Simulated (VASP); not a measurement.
# Ho2O (Cmcm) in VASP: relaxation of cell and atoms with PBE

Aim: the relaxation of cell and atoms of Ho2O with PBE.

Everything below comes from runs of VASP 6.6.1. Logs are shortened: lines on timing, memory, paths and dates and some standing lists are left out, and cuts for length are marked.

### Step 1. The cell of the first run

The structure is orthorhombic, space group Cmcm (No. 63). Conventional cell: a = 6.985 Å, b = 5.305 Å, c = 6.771 Å, α = 90.00°, β = 90.00°, γ = 90.00°. Within 3.0 Å of Ho (site symmetry 2) lie 2 O at 2.24 Å and 3 Ho at 2.55 to 2.81 Å. Within 3.0 Å of O (site symmetry m2m) lie 4 Ho at 2.24 Å.

The cell was generated, and may not be a known phase.

### Step 2. Relaxation of cell and atoms, PBE

The input, INCAR:

```
SYSTEM = Ho2O
  ALGO = Normal
  EDIFF = 1E-7
  EDIFFG = -0.08
  ENCUT = 600
  GGA = PE
  GGA_COMPAT = .False.
  IBRION = 2
  ISIF = 3
  ISMEAR = 0
  LASPH = .True.
  LCHARG = .False.
  LMAXMIX = 6
  LREAL = .False.
  LWAVE = .False.
  NELM = 200
  NELMIN = 4
  NSW = 36
  PREC = Accurate
  SIGMA = 0.2
```

The input, KPOINTS:

```
k-points
0
Gamma
  4 4 3
  0 0 0
```

The input, POSCAR:

```
Ho2O
1.0
    3.4926065800     -2.6523708500      0.0000000000
    3.4926065800      2.6523708500      0.0000000000
    0.0000000000      0.0000000000      6.7705492300
Ho O
4 2
Direct
    0.1826408800      0.1826408800      0.0000000000
    0.8173591200      0.8173591200      0.5000000000
    0.8173591200      0.8173591200      0.0000000000
    0.1826408800      0.1826408800      0.5000000000
    0.8619766600      0.1380233400      0.2500000000
    0.1380233400      0.8619766600      0.7500000000
```

Potentials or basis: VASP PAW PBE potentials, release 64 (Ho_3, O), 4f in core.

Started as:

```sh
> cat potpaw_PBE.64/Ho_3/POTCAR potpaw_PBE.64/O/POTCAR > POTCAR
> mpirun -np 1 vasp_std > vasp.out
```

OUTCAR:

```text
SYSTEM = Ho2O
   EDIFF = 1E-7
   EDIFFG = -0.08
   ENCUT = 600
   GGA = PE
   IBRION = 2
   ISIF = 3
   ISMEAR = 0
   LASPH = .True.
   LREAL = .False.
   NELM = 200
   NELMIN = 4
   NSW = 36
   PREC = Accurate

 ion  position               nearest neighbor table
   1  0.183  0.183  0.000-   5 2.24   6 2.24   3 2.55   3 2.81   3 2.81   4 3.39   4 3.39
   2  0.817  0.817  0.500-   5 2.24   6 2.24   4 2.55   4 2.81   4 2.81   3 3.39   3 3.39
   3  0.817  0.817  0.000-   5 2.24   6 2.24   1 2.55   1 2.81   1 2.81   2 3.39   2 3.39
   4  0.183  0.183  0.500-   5 2.24   6 2.24   2 2.55   2 2.81   2 2.81   1 3.39   1 3.39
   5  0.862  0.138  0.250-   1 2.24   2 2.24   3 2.24   4 2.24
   6  0.138  0.862  0.750-   1 2.24   2 2.24   3 2.24   4 2.24

  LATTYP: Found a base centered orthorhombic cell.
 ALAT       =     5.3047417000
 B/A-ratio  =     1.3167866703
 C/A-ratio  =     1.2763202457

  Lattice vectors:

 A1 = (  -3.4926065800,  -2.6523708500,   0.0000000000)
 A2 = (   3.4926065800,  -2.6523708500,   0.0000000000)
 A3 = (   0.0000000000,   0.0000000000,   6.7705492300)

Analysis of symmetry for initial positions (statically):
=====================================================================
 Subroutine PRICEL returns:
 Original cell was already a primitive cell.

 Routine SETGRP: Setting up the symmetry group for a
 base centered orthorhombic supercell.

 Subroutine GETGRP returns: Found  8 space group operations
 (whereof  4 operations were pure point group operations)
 out of a pool of  8 trial point group operations.

The static configuration has the point symmetry C_2h.
 The point group associated with its full space group is D_2h.

Analysis of symmetry for dynamics (positions and initial velocities):
=====================================================================
 Subroutine PRICEL returns:
 Original cell was already a primitive cell.

 Routine SETGRP: Setting up the symmetry group for a
 base centered orthorhombic supercell.

 Subroutine GETGRP returns: Found  8 space group operations
 (whereof  4 operations were pure point group operations)
 out of a pool of  8 trial point group operations.

The dynamic configuration has the point symmetry C_2h.
 The point group associated with its full space group is D_2h.

 Subroutine INISYM returns: Found  8 space group operations
 (whereof  4 operations are pure point group operations),
 and found     1 'primitive' translations

----------------------------------------------------------------------------------------

                                     Primitive cell

  volume of cell :     125.4405

  direct lattice vectors                    reciprocal lattice vectors
     3.492606580 -2.652370850  0.000000000     0.143159554 -0.188510592  0.000000000
     3.492606580  2.652370850  0.000000000     0.143159554  0.188510592  0.000000000
     0.000000000  0.000000000  6.770549230     0.000000000  0.000000000  0.147698505

  length of vectors
     4.385586831  4.385586831  6.770549230     0.236708473  0.236708473  0.147698505

  position of ions in fractional coordinates (direct lattice)
     0.182640880  0.182640880  0.000000000
     0.817359120  0.817359120  0.500000000
     0.817359120  0.817359120  0.000000000
     0.182640880  0.182640880  0.500000000
     0.861976660  0.138023340  0.250000000
     0.138023340  0.861976660  0.750000000

  ion indices of the primitive-cell ions
   primitive index   ion index
                 1           1
                 2           2
                 3           3
                 4           4
                 5           5
                 6           6

----------------------------------------------------------------------------------------

 KPOINTS: k-points

Automatic generation of k-mesh.
 Grid dimensions read from file:
 generate k-points for:    4    4    3

 Generating k-lattice:

  Cartesian coordinates                     Fractional coordinates (reciprocal lattice)
     0.035789888 -0.047127648  0.000000000     0.250000000  0.000000000  0.000000000
     0.035789888  0.047127648  0.000000000     0.000000000  0.250000000  0.000000000
     0.000000000  0.000000000  0.049232835     0.000000000  0.000000000  0.333333333

  Length of vectors
     0.059177118  0.059177118  0.049232835

  Shift w.r.t. Gamma in fractional coordinates (k-lattice)
     0.000000000  0.000000000  0.000000000

 Subroutine IBZKPT returns following result:
 ===========================================

 Found     14 irreducible k-points:

 Following reciprocal coordinates:
            Coordinates               Weight
  0.000000  0.000000  0.000000      1.000000
  0.250000 -0.000000  0.000000      4.000000
  0.500000 -0.000000  0.000000      2.000000
  0.250000  0.250000  0.000000      2.000000
  0.500000  0.250000  0.000000      4.000000
 -0.250000  0.250000  0.000000      2.000000
  0.500000  0.500000  0.000000      1.000000
  0.000000  0.000000  0.333333      2.000000
  0.250000 -0.000000  0.333333      8.000000
  0.500000 -0.000000  0.333333      4.000000
  0.250000  0.250000  0.333333      4.000000
  0.500000  0.250000  0.333333      8.000000
 -0.250000  0.250000  0.333333      4.000000
  0.500000  0.500000  0.333333      2.000000
   k-points           NKPTS =     14   k-points in BZ     NKDIM =     14   number of bands    NBANDS=     28
   number of dos      NEDOS =    301   number of ions     NIONS =      6
   total plane-waves  NPLWV =  69984
   dimension x,y,z NGX =    36 NGY =   36 NGZ =   54
   dimension x,y,z NGXF=    72 NGYF=   72 NGZF=  108
   ions per type =               4   2
   NGX,Y,Z   is equivalent  to a cutoff of  13.65, 13.65, 13.26 a.u.
   NGXF,Y,Z  is equivalent  to a cutoff of  27.29, 27.29, 26.52 a.u.
 SYSTEM =  Ho2O
   PREC   = accura    normal or accurate (medium, high low for compatibility)
   ISTART =      0    job   : 0-new  1-cont  2-samecut
   ICHARG =      2    charge: 1-file 2-atom 10-const
   ISPIN  =      1    spin polarized calculation?
   LNONCOLLINEAR =      F non collinear calculations
   LSORBIT =      F    spin-orbit coupling
   LASPH  =      T    aspherical Exc in radial PAW
   ENCUT  =  600.0 eV  44.10 Ry    6.64 a.u.   8.76  8.76 13.52*2*pi/ulx,y,z
   NELM   =    200;   NELMIN=  4; NELMDL= -5     # of ELM steps
   EDIFF  = 0.1E-06   stopping-criterion for ELM
   LREAL  =      F    real-space projection
   EDIFFG = -.8E-01   stopping-criterion for IOM
   NSW    =     36    number of steps for IOM
   IBRION =      2    ionic relax: 0-MD 1-quasi-New 2-CG
   NFREE  =      1    steps in history (QN), initial steepest desc. (CG)
   ISIF   =      3    stress and relaxation
   ISYM   =      2    0-nonsym 1-usesym 2-fastsym
   POTIM  = 0.5000    time-step for ionic-motion
   TEBEG  =    0.0;   TEEND  =   0.0 temperature during run
   PSTRESS=    0.0 pullay stress
   NELECT =      48.0000    total number of electrons
   NUPDOWN=      -1.0000    fix difference up-down
   EMIN   =  10.00;   EMAX   =-10.00  energy-range for DOS
   EFERMI =   0.00;   METHOD = LEGACY
   ISMEAR =     0;   SIGMA  =   0.20  broadening in eV -4-tet -1-fermi 0-gaus
   EFERMI_NEDOS =   21; number of points for ismear=-14 and -15
   IALGO  =     38    algorithm
   IMIX   =      4    mixing-type and parameters
     AMIX     =   0.40;   BMIX     =  1.00
     AMIX_MAG =   1.60;   BMIX_MAG =  1.00
  volume/ion in A,a.u.               =      20.91       141.09
  Fermi-wavevector in a.u.,A,eV,Ry     =   1.188528  2.245992 19.219564  1.412598
  Thomas-Fermi vector in A             =   2.324655
   LORBIT       =      0    0 simple, 1 ext, 2 COOP (PROOUT), +10 PAW based schemes
   GGA     = PE    functional components
   LHFCALC =     F    Hartree Fock is set to
   AEXX    =    0.0000 exact exchange contribution
   IVDW    =     0    specifies the selected vdW correction
   LEPSILON=     F    determine dielectric tensor
   LRPA    =     F    only Hartree local field effects (RPA)
 conjugate gradient relaxation of ions
 non-spin polarized calculation
 Gauss-broadening in eV      SIGMA  =   0.20
  energy-cutoff  :      600.00
  volume of cell :      125.44
 maximum number of plane-waves:      4205
   NGX = 17   NGY = 17   NGZ = 27

--------------------------------------- Ionic step        1  -------------------------------------------

 number of electron      48.0000003 magnetization

 Free energy of the ion-electron system (eV)
  ---------------------------------------------------
  ext. energy  EPLUGINS =         0.00000000
  ---------------------------------------------------
  free energy    TOTEN  =       -30.47009132 eV

  energy without entropy =      -30.33834658  energy(sigma->0) =      -30.40421895

 E-fermi :   3.8103     XC(G=0): -10.2222

 val. band max:        3.7509682900   @ k =   0.5000   0.2500   0.0000
 cond. band min:       3.8501391086   @ k =   0.5000  -0.0000   0.0000
 fundamental gap:      0.0991708185
 Fermi energy:         3.8103369896

 k-point     1 :       0.0000    0.0000    0.0000
  band No.  band energies     occupation
      1     -21.9673      2.00000
      2     -21.7127      2.00000
      3     -21.5855      2.00000
      4     -21.2556      2.00000
      5     -21.1755      2.00000
      6     -20.5012      2.00000
[... 536 lines left out ...]
  FREE ENERGIE OF THE ION-ELECTRON SYSTEM (eV)
  ---------------------------------------------------
  free  energy   TOTEN  =       -32.6546789250 eV

  energy  without entropy=      -32.5155288185  energy(sigma->0) =      -32.58510387

[... ionic steps 4 to 11 ...]

--------------------------------------- Ionic step       12  -------------------------------------------

 number of electron      47.9999993 magnetization

------------------------ aborting loop because EDIFF is reached ----------------------------------------

  FORCE on cell =-STRESS in cart. coord.  units (eV):
  Direction    XX          YY          ZZ          XY          YZ          ZX
  --------------------------------------------------------------------------------------
  -------------------------------------------------------------------------------------
  Total        1.0834279     -0.3375664      1.4264606      0.0000000      0.0000000      0.0000000
  in kB       11.0822049     -3.4529110     14.5910299      0.0000000      0.0000000      0.0000000
  external PRESSURE =       7.4067746 kB  Pullay stress =       0.0000000 kB
[... 65 lines left out ...]
  energy  without entropy=      -35.2510746994  energy(sigma->0) =      -35.31530440

--------------------------------------- Ionic step       14  -------------------------------------------

 number of electron      47.9999990 magnetization

 Free energy of the ion-electron system (eV)
  ---------------------------------------------------
  ext. energy  EPLUGINS =         0.00000000
  ---------------------------------------------------
  free energy    TOTEN  =       -35.38382664 eV

  energy without entropy =      -35.24751938  energy(sigma->0) =      -35.31567301

 E-fermi :   2.7566     XC(G=0):  -9.2984

 val. band max:        2.6982774188   @ k =   0.2500   0.2500   0.3333
 cond. band min:       2.7860010420   @ k =   0.5000   0.5000   0.3333
 fundamental gap:      0.0877236232
 Fermi energy:         2.7566405946

 k-point     1 :       0.0000    0.0000    0.0000
  band No.  band energies     occupation
      1     -22.7504      2.00000
      2     -22.5431      2.00000
      3     -22.3115      2.00000
      4     -22.0600      2.00000
      5     -21.9540      2.00000
      6     -21.8353      2.00000
[... 456 lines left out ...]
  FREE ENERGIE OF THE ION-ELECTRON SYSTEM (eV)
  ---------------------------------------------------
  free  energy   TOTEN  =       -35.3838266378 eV

  energy  without entropy=      -35.2475193779  energy(sigma->0) =      -35.31567301

 reached required accuracy - stopping structural energy minimisation
```

It took 15 min on 1 thread of Intel Xeon Platinum 8124M at 3.00GHz (Skylake/Cascade Lake), shared host; peak memory 0.29 GiB.

What came out:

```
Free energy                           : -35.3838 eV
Relaxed volume                        : 26.26 Å³/atom
Relaxed cell                          : a = 5.008 Å, b = 5.008 Å, c = 6.282 Å, α = 90.00°, β = 90.00°, γ = 88.76°
Space group after relaxing (to 0.1 Å) : Cmcm (No. 63)
Energy gained by relaxing             : 819.0 meV/atom
Ionic steps                           : 14
Pressure after relaxing               : 0.0 GPa
Largest force after relaxing          : 0.079 eV/Å
Band gap on the k mesh                : zero (bands 24 and 25 overlap by 0.37 eV)
```

Forces in eV/Å, atoms in the order of the input:
```
Ho   0.063  0.000  0.000
Ho  -0.063  0.000  0.000
Ho  -0.063  0.000  0.000
Ho   0.063  0.000  0.000
O    0.000 -0.079  0.000
O    0.000  0.079  0.000
```

Step by step:
| step | energy change (eV) | largest force (eV/Å) | pressure (GPa) | volume (Å³) |
| --- | --- | --- | --- | --- |
| 1 | 0.0000 | 2.5424 | 13.27 | 125.44 |
| 2 | -2.1842 | 1.7273 | -4.08 | 159.19 |
| 3 | -2.1846 | 1.7428 | -4.41 | 160.37 |
| 4 | -3.6978 | 1.8831 | -3.24 | 160.63 |
| 5 | -3.7537 | 1.8397 | -2.81 | 160.35 |
| 6 | -4.0985 | 1.1673 | 2.86 | 149.37 |
| 7 | -4.0985 | 1.1573 | 2.96 | 149.23 |
| 8 | -4.3962 | 0.8944 | 2.22 | 150.41 |
| 9 | -4.6398 | 0.4043 | 0.67 | 152.59 |
| 10 | -4.8477 | 0.2310 | -0.01 | 155.79 |
| 11 | -4.9027 | 0.1466 | -0.52 | 158.39 |
| 12 | -4.9056 | 0.2081 | 0.74 | 156.63 |
| 13 | -4.9094 | 0.0918 | 0.19 | 157.39 |
| 14 | -4.9137 | 0.0788 | 0.04 | 157.54 |

Final structure:
```xyz
6
Lattice="3.5797 -3.5028 0.0000 3.5797 3.5028 0.0000 0.0000 0.0000 6.2822" Properties=species:S:1:pos:R:3 pbc="T T T"
Ho    1.5939    0.0000    6.2822
Ho    5.5654    0.0000    3.1411
Ho    5.5654    0.0000    0.0000
Ho    1.5939    0.0000    3.1411
O     3.5797   -3.3388    1.5705
O     3.5797    3.3388    4.7116
```

Levels at points of the mesh, in eV from the Fermi level:
```tsv
k point	band 22	band 23	band 24	band 25	band 26	band 27
(0.00, 0.00, 0.00)	-0.88	-0.88	-0.84	-0.14	0.16	0.28
(0.50, 0.00, 0.00)	-1.37	-0.47	-0.24	0.36	0.54	0.63
(0.50, 0.50, 0.00)	-1.43	-0.43	0.20	0.20	0.38	0.44
```

Caveat: the k points lie up to 0.33 Å⁻¹ apart in the final cell; the volume moved by over 15 % at a fixed basis, so the end points are rough; spin-orbit coupling is left out, which moves the levels of the heavy elements; the 4f electrons are frozen in the core, so they carry no moment and show no levels; the run has no spin polarisation; the relaxation stopped at a loose force limit of 0.08 eV/Å, so its end isn't a converged minimum. With open d or f shells a metallic result of PBE can be an artefact of self-interaction; +U or a hybrid may open a gap.

The gap in the log of VASP goes by the Fermi energy; the results here count the filled bands.